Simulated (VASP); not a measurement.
# Sn2PbS3 (P2_1) in VASP: single point with PBE

Aim: the single point of Sn2PbS3 with PBE.

All numbers are computed with VASP 6.6.1; they aren't measurements. Logs are shortened: lines on timing, memory, paths and dates and some standing lists are left out, and cuts for length are marked.

### Step 1. The cell of the first run

It takes space group P2_1 (No. 4, monoclinic). Conventional cell: a = 7.395 Å, b = 4.232 Å, c = 10.262 Å, α = 90.00°, β = 91.44°, γ = 90.00°. Sn (site symmetry 1) has 6 S at 2.68 to 3.34 Å within 3.5 Å. Within 3.6 Å of Sn (site symmetry 1) lie 6 S at 2.70 to 3.42 Å. Pb (site symmetry 1) has 6 S at 2.82 to 3.29 Å within 3.7 Å. Within 3.6 Å of S (site symmetry 1) lie 3 Sn at 2.70 to 3.13 Å and 3 Pb at 2.92 to 3.29 Å. S (site symmetry 1) has 3 Sn at 2.77 to 3.34 Å and 3 Pb at 2.82 to 3.11 Å within 3.7 Å. S (site symmetry 1) has 6 Sn at 2.68 to 3.42 Å within 3.5 Å.

### Step 2. Single point, PBE

INCAR

```
PREC     = Accurate       # precision mode
ENCUT    = 520            # plane-wave cutoff, eV
EDIFF    = 1E-6           # SCF threshold, eV
ISMEAR   = 0              # smearing method
SIGMA    = 0.1            # smearing width, eV
LREAL    = False          # projectors in reciprocal space
LASPH    = True           # aspherical terms in the spheres
NELM     = 100            # most SCF steps
ALGO     = Normal         # electronic algorithm
ISIF     = 2              # what is computed and relaxed
LWAVE    = False          # write WAVECAR
LCHARG   = False          # write CHGCAR
GGA      = PE             # functional
NBANDS   = 72             # bands
```

KPOINTS

```
regular mesh
0
Gamma
  4 4 2
```

POSCAR

```
Sn2PbS3
1.0
    7.3948348368      0.0000000000      0.0000000000
    0.0000000000      4.2323101630      0.0000000000
   -0.2571909867      0.0000000000     10.2583835707
Sn Pb S
4 2 6
Direct
    0.9281838202      0.5276354754      0.1566745191
    0.3987604185      0.0299957092      0.1728088969
    0.0718161798      0.0276354754      0.8433254809
    0.6012395815      0.5299957092      0.8271911031
    0.2582537446      0.5118388768      0.4995279170
    0.7417462554      0.0118388768      0.5004720830
    0.1026844737      0.9776764765      0.3197413749
    0.5588662875      0.4751803192      0.3369626933
    0.2232606452      0.4779528228      0.0111660464
    0.7767393548      0.9779528228      0.9888339536
    0.8973155263      0.4776764765      0.6802586251
    0.4411337125      0.9751803192      0.6630373067
```

Potentials or basis: VASP PAW PBE potentials, release 64 (Sn_d, Pb_d, S).

Started as:

```bash
cat potpaw_PBE.64/Sn_d/POTCAR potpaw_PBE.64/Pb_d/POTCAR potpaw_PBE.64/S/POTCAR > POTCAR
mpirun -np 1 vasp_std > vasp.out
```

OUTCAR:

```text
PREC = Accurate
   ENCUT = 520
   EDIFF = 1E-6
   ISMEAR = 0
   LREAL = False
   LASPH = True
   NELM = 100
   ISIF = 2
   GGA = PE

 ion  position               nearest neighbor table
   1  0.928  0.528  0.157-   9 2.68  10 2.79   7 2.83  10 3.09   7 3.13
   2  0.399  0.030  0.173-   7 2.70   8 2.77   9 2.81   8 3.11   9 3.13
   3  0.072  0.028  0.843-  10 2.68   9 2.79  11 2.83   9 3.09  11 3.13
   4  0.601  0.530  0.827-  11 2.70  12 2.77  10 2.81  12 3.11  10 3.13
   5  0.258  0.512  0.500-   8 2.82  12 2.89   7 2.92  12 3.11   7 3.12  11 3.29
   6  0.742  0.012  0.500-  12 2.82   8 2.89  11 2.92   8 3.11  11 3.12   7 3.29
   7  0.103  0.978  0.320-   2 2.70   1 2.83   5 2.92   5 3.12   1 3.13   6 3.29
   8  0.559  0.475  0.337-   2 2.77   5 2.82   6 2.89   2 3.11   6 3.11
   9  0.223  0.478  0.011-   1 2.68   3 2.79   2 2.81   3 3.09   2 3.13
  10  0.777  0.978  0.989-   3 2.68   1 2.79   4 2.81   1 3.09   4 3.13
  11  0.897  0.478  0.680-   4 2.70   3 2.83   6 2.92   6 3.12   3 3.13   5 3.29
  12  0.441  0.975  0.663-   4 2.77   6 2.82   5 2.89   4 3.11   5 3.11

  LATTYP: Found a simple monoclinic cell.
 ALAT       =     7.3948348368
 B/A-ratio  =     0.5723332916
 C/A-ratio  =     1.3876722532
 COS(beta)  =    -0.0250634217

  Lattice vectors:

 A1 = (   7.3948348368,   0.0000000000,   0.0000000000)
 A2 = (   0.0000000000,   4.2323101630,   0.0000000000)
 A3 = (  -0.2571909867,   0.0000000000,  10.2583835707)

Analysis of symmetry for initial positions (statically):
=====================================================================
 Subroutine PRICEL returns:
 Original cell was already a primitive cell.

 Routine SETGRP: Setting up the symmetry group for a
 simple monoclinic supercell.

 Subroutine GETGRP returns: Found  2 space group operations
 (whereof  1 operations were pure point group operations)
 out of a pool of  4 trial point group operations.

The static configuration has the point symmetry C_1 .
 The point group associated with its full space group is C_2 .

Analysis of symmetry for dynamics (positions and initial velocities):
=====================================================================
 Subroutine PRICEL returns:
 Original cell was already a primitive cell.

 Routine SETGRP: Setting up the symmetry group for a
 simple monoclinic supercell.

 Subroutine GETGRP returns: Found  2 space group operations
 (whereof  1 operations were pure point group operations)
 out of a pool of  4 trial point group operations.

The dynamic configuration has the point symmetry C_1 .
 The point group associated with its full space group is C_2 .

 Subroutine INISYM returns: Found  2 space group operations
 (whereof  1 operations are pure point group operations),
 and found     1 'primitive' translations

----------------------------------------------------------------------------------------

                                     Primitive cell

  volume of cell :     321.0590

  direct lattice vectors                    reciprocal lattice vectors
     7.394834837  0.000000000  0.000000000     0.135229525  0.000000000  0.003390380
     0.000000000  4.232310163  0.000000000     0.000000000  0.236277579  0.000000000
    -0.257190987  0.000000000 10.258383571     0.000000000  0.000000000  0.097481245

  length of vectors
     7.394834837  4.232310163 10.261607120     0.135272019  0.236277579  0.097481245

  position of ions in fractional coordinates (direct lattice)
     0.928183820  0.527635475  0.156674519
     0.398760418  0.029995709  0.172808897
     0.071816180  0.027635475  0.843325481
     0.601239582  0.529995709  0.827191103
     0.258253745  0.511838877  0.499527917
     0.741746255  0.011838877  0.500472083
     0.102684474  0.977676477  0.319741375
     0.558866288  0.475180319  0.336962693
     0.223260645  0.477952823  0.011166046
     0.776739355  0.977952823  0.988833954
     0.897315526  0.477676477  0.680258625
     0.441133712  0.975180319  0.663037307

  ion indices of the primitive-cell ions
   primitive index   ion index
                 1           1
                 2           2
                 3           3
                 4           4
                 5           5
                 6           6
                 7           7
                 8           8
                 9           9
                10          10
                11          11
                12          12

----------------------------------------------------------------------------------------

 KPOINTS: regular mesh

Automatic generation of k-mesh.
 Grid dimensions read from file:
 generate k-points for:    4    4    2

 Generating k-lattice:

  Cartesian coordinates                     Fractional coordinates (reciprocal lattice)
     0.033807381  0.000000000  0.000847595     0.250000000  0.000000000  0.000000000
     0.000000000  0.059069395  0.000000000     0.000000000  0.250000000  0.000000000
     0.000000000  0.000000000  0.048740622     0.000000000  0.000000000  0.500000000

  Length of vectors
     0.033818005  0.059069395  0.048740622

  Shift w.r.t. Gamma in fractional coordinates (k-lattice)
     0.000000000  0.000000000  0.000000000

 Subroutine IBZKPT returns following result:
 ===========================================

 Found     18 irreducible k-points:

 Following reciprocal coordinates:
            Coordinates               Weight
  0.000000  0.000000  0.000000      1.000000
  0.250000  0.000000  0.000000      2.000000
  0.500000  0.000000  0.000000      1.000000
  0.000000  0.250000  0.000000      2.000000
  0.250000  0.250000  0.000000      4.000000
  0.500000  0.250000  0.000000      2.000000
[... 10 lines left out ...]
  0.250000  0.500000  0.500000      2.000000
  0.500000  0.500000  0.500000      1.000000
   k-points           NKPTS =     18   k-points in BZ     NKDIM =     18   number of bands    NBANDS=     72
   number of dos      NEDOS =    301   number of ions     NIONS =     12
   total plane-waves  NPLWV = 143360
   dimension x,y,z NGX =    56 NGY =   32 NGZ =   80
   dimension x,y,z NGXF=   112 NGYF=   64 NGZF=  160
   ions per type =               4   2   6
   NGX,Y,Z   is equivalent  to a cutoff of  12.59, 12.57, 12.96 a.u.
   NGXF,Y,Z  is equivalent  to a cutoff of  25.18, 25.14, 25.92 a.u.
 SYSTEM =  unknown system
   PREC   = accura    normal or accurate (medium, high low for compatibility)
   ISTART =      0    job   : 0-new  1-cont  2-samecut
   ICHARG =      2    charge: 1-file 2-atom 10-const
   ISPIN  =      1    spin polarized calculation?
   LNONCOLLINEAR =      F non collinear calculations
   LSORBIT =      F    spin-orbit coupling
   LASPH  =      T    aspherical Exc in radial PAW
   ENCUT  =  520.0 eV  38.22 Ry    6.18 a.u.  13.75  7.87 19.08*2*pi/ulx,y,z
   NELM   =    100;   NELMIN=  2; NELMDL= -5     # of ELM steps
   EDIFF  = 0.1E-05   stopping-criterion for ELM
   LREAL  =      F    real-space projection
   EDIFFG = 0.1E-04   stopping-criterion for IOM
   NSW    =      0    number of steps for IOM
   IBRION =     -1    ionic relax: 0-MD 1-quasi-New 2-CG
   NFREE  =      0    steps in history (QN), initial steepest desc. (CG)
   ISIF   =      2    stress and relaxation
   ISYM   =      2    0-nonsym 1-usesym 2-fastsym
   POTIM  = 0.5000    time-step for ionic-motion
   TEBEG  =    0.0;   TEEND  =   0.0 temperature during run
   PSTRESS=    0.0 pullay stress
   NELECT =     120.0000    total number of electrons
   NUPDOWN=      -1.0000    fix difference up-down
   EMIN   =  10.00;   EMAX   =-10.00  energy-range for DOS
   EFERMI =   0.00;   METHOD = LEGACY
   ISMEAR =     0;   SIGMA  =   0.10  broadening in eV -4-tet -1-fermi 0-gaus
   EFERMI_NEDOS =   21; number of points for ismear=-14 and -15
   IALGO  =     38    algorithm
   IMIX   =      4    mixing-type and parameters
     AMIX     =   0.40;   BMIX     =  1.00
     AMIX_MAG =   1.60;   BMIX_MAG =  1.00
  volume/ion in A,a.u.               =      26.75       180.55
  Fermi-wavevector in a.u.,A,eV,Ry     =   1.179253  2.228465 18.920770  1.390637
  Thomas-Fermi vector in A             =   2.315567
   LORBIT       =      0    0 simple, 1 ext, 2 COOP (PROOUT), +10 PAW based schemes
   GGA     = PE    functional components
   LHFCALC =     F    Hartree Fock is set to
   AEXX    =    0.0000 exact exchange contribution
   IVDW    =     0    specifies the selected vdW correction
   LEPSILON=     F    determine dielectric tensor
   LRPA    =     F    only Hartree local field effects (RPA)
 non-spin polarized calculation
 Gauss-broadening in eV      SIGMA  =   0.10
  energy-cutoff  :      520.00
  volume of cell :      321.06
 maximum number of plane-waves:      8676
 NGX is ok and might be reduce to    56

 number of electron     119.9999997 magnetization

 Free energy of the ion-electron system (eV)
  ---------------------------------------------------
  ext. energy  EPLUGINS =         0.00000000
  ---------------------------------------------------
  free energy    TOTEN  =       -52.69136648 eV

  energy without entropy =      -52.69136648  energy(sigma->0) =      -52.69136648

 E-fermi :   5.6794     XC(G=0):  -9.4004

 val. band max:        5.2168135845   @ k =   0.2500   0.2500   0.0000
 cond. band min:       6.2219071503   @ k =   0.2500   0.0000   0.5000
 fundamental gap:      1.0050935658
 Fermi energy:         5.6793711926

 k-point     1 :       0.0000    0.0000    0.0000
  band No.  band energies     occupation
      1     -15.9716      2.00000
      2     -15.9703      2.00000
      3     -15.9694      2.00000
      4     -15.9686      2.00000
      5     -15.9668      2.00000
      6     -15.9646      2.00000
[... 64 lines left out ...]
     71       8.7501      0.00000
     72       9.0992      0.00000
[... 1273 lines left out ...]
     71       9.7320      0.00000
     72       9.7710      0.00000

------------------------ aborting loop because EDIFF is reached ----------------------------------------

  FORCE on cell =-STRESS in cart. coord.  units (eV):
  Direction    XX          YY          ZZ          XY          YZ          ZX
  --------------------------------------------------------------------------------------
  -------------------------------------------------------------------------------------
  Total       -0.1817846     -0.2500000     -0.3059573      0.0000000      0.0000000     -0.0389572
  in kB       -0.9071577     -1.2475721     -1.5268155      0.0000000      0.0000000     -0.1944076
  external PRESSURE =      -1.2271818 kB  Pullay stress =       0.0000000 kB

 VOLUME and BASIS-vectors are now :
 -----------------------------------------------------------------------------
  energy-cutoff  :      520.00
  volume of cell :      321.06
      direct lattice vectors                 reciprocal lattice vectors
     7.394834837  0.000000000  0.000000000     0.135229525  0.000000000  0.003390380
     0.000000000  4.232310163  0.000000000     0.000000000  0.236277579  0.000000000
    -0.257190987  0.000000000 10.258383571     0.000000000  0.000000000  0.097481245

 POSITION                                       TOTAL-FORCE (eV/Angst)
 -----------------------------------------------------------------------------------
      6.82347      2.23312      1.60723        -0.008764     -0.007529      0.011285
      2.90432      0.12695      1.77274         0.010278     -0.005443      0.016434
      0.31417      0.11696      8.65116         0.008764     -0.007529     -0.011285
      4.23332      2.24311      8.48564        -0.010278     -0.005443     -0.016434
      1.78127      2.16626      5.12435         0.020627     -0.005328     -0.000470
      5.35637      0.05011      5.13403        -0.020627     -0.005328      0.000470
      0.67710      4.13783      3.28003        -0.006795      0.001699     -0.004114
      4.04606      2.01111      3.45669        -0.005918      0.004783     -0.005694
      1.64810      2.02284      0.11455         0.016347      0.011818     -0.002589
      5.48954      4.13900     10.14384        -0.016347      0.011818      0.002589
      6.46054      2.02168      6.97835         0.006795      0.001699      0.004114
      3.09158      4.12727      6.80169         0.005918      0.004783      0.005694
 -----------------------------------------------------------------------------------
    total drift:                                0.000000      0.000082     -0.000011

  FREE ENERGIE OF THE ION-ELECTRON SYSTEM (eV)
  ---------------------------------------------------
  free  energy   TOTEN  =       -52.6913664807 eV

  energy  without entropy=      -52.6913664807  energy(sigma->0) =      -52.69136648
```

It took 7.7 min on 1 thread of Intel Xeon (Emerald Rapids), shared host; peak memory 0.56 GiB.

Results:

- Free energy: -52.6914 eV
- Pressure: -0.1 GPa
- Largest force: 0.021 eV/Å
- Band gap on the k mesh: 1.01 eV (least direct gap 1.08 eV)

Forces in eV/Å, atoms in the order of the input:
```
Sn  -0.009 -0.008  0.011
Sn   0.010 -0.005  0.016
Sn   0.009 -0.008 -0.011
Sn  -0.010 -0.005 -0.016
Pb   0.021 -0.005  0.000
Pb  -0.021 -0.005  0.000
S   -0.007  0.002 -0.004
S   -0.006  0.005 -0.006
S    0.016  0.012 -0.003
S   -0.016  0.012  0.003
S    0.007  0.002  0.004
S    0.006  0.005  0.006
```

Levels at points of the mesh, in eV from the valence-band top:
```csv
k point,band 57,band 58,band 59,band 60,band 61,band 62,band 63,band 64
"(0.00, 0.00, 0.00)",-0.92,-0.71,-0.52,-0.34,1.45,1.63,1.91,2.22
"(0.50, 0.00, 0.00)",-0.87,-0.56,-0.46,-0.31,1.59,1.60,1.98,2.07
"(0.00, 0.50, 0.00)",-1.41,-1.41,-0.32,-0.32,1.59,1.59,2.60,2.60
"(0.50, 0.50, 0.00)",-1.05,-1.05,-0.74,-0.74,1.81,1.81,1.96,1.96
"(0.00, 0.00, 0.50)",-1.22,-1.19,-0.06,-0.02,1.05,1.08,2.17,2.19
"(0.50, 0.00, 0.50)",-1.25,-0.64,-0.47,-0.41,1.46,1.78,1.80,2.58
"(0.00, 0.50, 0.50)",-0.89,-0.89,-0.78,-0.78,2.19,2.19,2.36,2.36
"(0.50, 0.50, 0.50)",-1.82,-1.82,-0.08,-0.08,1.19,1.19,2.25,2.25
```

Caveat: spin-orbit coupling is left out, which moves the levels of the heavy elements. A k mesh can miss the band edges.
